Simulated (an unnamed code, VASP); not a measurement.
# SiO2: VASP beside the unnamed code

```
Si O
1.0
     2.51039    0.00000    0.00000
    -1.25519    2.17406    0.00000
     0.00000    0.00000   32.00000
Si O
1 2
Direct
  0.00000 0.00000 0.50000
  0.33333 0.66667 0.53395
  0.33333 0.66667 0.46605
```

Alike in both runs: functional PBE; dispersion D3(BJ); k mesh 12 × 12 × 1; occupations gaussian, width 0.02 eV; no spin polarisation.

The unnamed code relaxed the structure, and its values are those at the end. VASP's run is a single point on that final structure, the one shown.

|  | VASP | unnamed code |
| --- | --- | --- |
| version | VASP 6.6.1 | unnamed code |
| potentials or method | VASP PAW PBE potentials, release 64 (Si, O), cutoff 520 eV | scalar-relativistic, plane waves, PAW |
| valence electrons in the cell | 16 | 16 |

The unnamed code gave:

```
gap on the k mesh at the Fermi level (eV) : 4.21
rms of the force components (eV/Å)        : 0.003
```

Which values does VASP return?

gap on the k mesh at the Fermi level (eV): 4.16; rms of the force components (eV/Å): 0.024.

The unnamed code's warnings: stress scf threshold loose.

Run times:

|  | VASP | unnamed code |
| --- | --- | --- |
| wall time | not given | 7.7 s |
| run on | 1 core | 1 thread |
| processor | Intel Xeon 8259CL | AMD EPYC 7R43 (Zen 3) |
| launch command | `mpirun -np 1 vasp_std > vasp.out` | `dft run input.yaml --threads 1 --pin off --max-ram 2560MiB --backend cpu --events-out ev --progress --plain --runs-dir out` |

Each run was timed once on a shared host, so it is rough. The unnamed code's time covers its whole relaxation, of 2 steps. The unnamed code was a development build.
